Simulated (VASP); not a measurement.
Set up this calculation in VASP 6.6.1, as the native input.

| Item | Value |
| --- | --- |
| Task | single point |
| Functional | PBE |
| Potentials or basis | VASP PAW PBE potentials, release 64 (Co, W_sv, Ni) |
| Cutoff | 520 eV |
| k mesh | 1 × 1 × 1, shifted |
| Occupations | fermi-dirac, width 0.05 eV |
| Spin | no spin polarisation |
| Dipole correction | no |
| Further INCAR settings | LREAL = Auto; ALGO = Normal; EDIFF = 1e-06; NBANDS = 119; ISYM = 0 |

The structure of Co14NiW5 lies in POSCAR:

```
Co14NiW5
1.0
    6.4067140000     -0.0639040000     -0.2633820000
   -0.0639040000      6.1558140000      0.0545630000
   -0.2633820000      0.0545630000      6.6380590000
Co W Ni
14 5 1
Direct
    0.7628053339      0.9024602844      0.5058310349
    0.4547704864      0.2520602743      0.6611529357
    0.2218666736      0.4993059575      0.8011393176
    0.2767443471      0.3597290472      0.2631264024
    0.4821921279      0.6185945480      0.5127472282
    0.5593616005      0.0514381787      0.1733516011
    0.3021146178      0.7199571123      0.1281135845
    0.7821677864      0.1721665776      0.8193505046
    0.9398627456      0.5543130171      0.0597686686
    0.5837594636      0.4099318035      0.9992051330
    0.3254074843      0.9648285383      0.4206296652
    0.6637159577      0.6826782670      0.2210228716
    0.8120424032      0.5632873322      0.7267509532
    0.2511282393      0.1666940881      0.9588786916
    0.0679452962      0.6157382797      0.4517466688
    0.0664045893      0.8779031128      0.8024530583
    0.5418416973      0.8285665229      0.8273271260
    0.9696802713      0.9689097986      0.1880385070
    0.6921540028      0.3230991482      0.3935478197
    0.0430639578      0.2121739517      0.5290137409
```

These files were run (other wordings do the same):

INCAR

```
ALGO     = Normal         # electronic algorithm
EDIFF    = 1E-6           # SCF threshold, eV
ENCUT    = 520            # plane-wave cutoff, eV
GGA      = PE             # functional
ISIF     = 2              # what is computed and relaxed
ISMEAR   = -1             # smearing method
ISYM     = 0            
LASPH    = True           # aspherical terms in the spheres
LCHARG   = True           # write CHGCAR
LELF     = True           # ELF
LREAL    = Auto         
LVHAR    = True         
LWAVE    = False          # write WAVECAR
NBANDS   = 119            # bands
NELM     = 60             # most SCF steps
PREC     = Accurate       # precision mode
SIGMA    = 0.05           # smearing width, eV
```

KPOINTS

```
Automatic mesh
0
Gamma
  1 1 1
  0.25 0.25 0.25
```

Potentials or basis: VASP PAW PBE potentials, release 64 (Co, W_sv, Ni).

The run is started by

```sh
$ cat potpaw_PBE.64/Co/POTCAR potpaw_PBE.64/W_sv/POTCAR potpaw_PBE.64/Ni/POTCAR > POTCAR
$ mpirun -np 1 vasp_std > vasp.out
```

It gave:

```yaml
Pressure: -15.2 GPa
Largest_force: 1.764 eV/Å
```

Caveat: the k points lie up to 1.02 Å⁻¹ apart, too coarse for converged energies, forces and pressures; the atoms stand as in a frame of molecular dynamics; the run has no spin polarisation.

Run time: 2.9 min on 1 thread of Intel(R) Xeon(R) Platinum 8488C (Sapphire Rapids), on a shared host, peak memory 0.35 GiB.
